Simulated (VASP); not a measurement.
SiO: single point with PBE

SiO:

```xyz
2
Lattice="0.0000 2.4337 2.4337 2.4337 0.0000 2.4337 2.4337 2.4337 0.0000" Properties=species:S:1:pos:R:3 pbc="T T T"
Si    0.0000    0.0000    0.0000
O     1.2168    1.2168    1.2168
```

The cell was generated, and may not be a known phase.

```json
{
  "Program": "VASP 6.6.1",
  "Task": "single point",
  "Functional": "PBE",
  "Potentials or basis": "VASP PAW PBE potentials, release 64 (Si, O)",
  "Cutoff": "600 eV",
  "k mesh": "20 × 20 × 20",
  "Occupations": "gaussian, width 0.1 eV",
  "Spin": "no spin polarisation",
  "Dipole correction": "no",
  "Further INCAR settings": "ALGO = Normal; EDIFF = 1e-06; NBANDS = 12"
}
```

The pressure is 0.0 GPa and the band gap on the k mesh is zero (bands 5 and 6 overlap by 0.53 eV).

Levels at points of the mesh, in eV from the Fermi level:
```csv
k point,band 2,band 3,band 4,band 5,band 6,band 7,band 8,band 9
"(0.00, 0.00, 0.00)",-6.13,-5.37,-5.37,-5.37,3.62,3.62,3.62,10.33
"(0.50, 0.00, 0.00)",-9.77,-5.78,-5.78,-2.48,1.91,3.81,3.81,9.59
"(0.50, 0.50, 0.00)",-9.52,-6.60,-6.60,-1.48,-0.18,5.33,5.33,5.45
```

Run time: 71 s on 1 thread of Intel(R) Xeon(R) Processor (Emerald Rapids), on a shared host, peak memory 0.23 GiB.
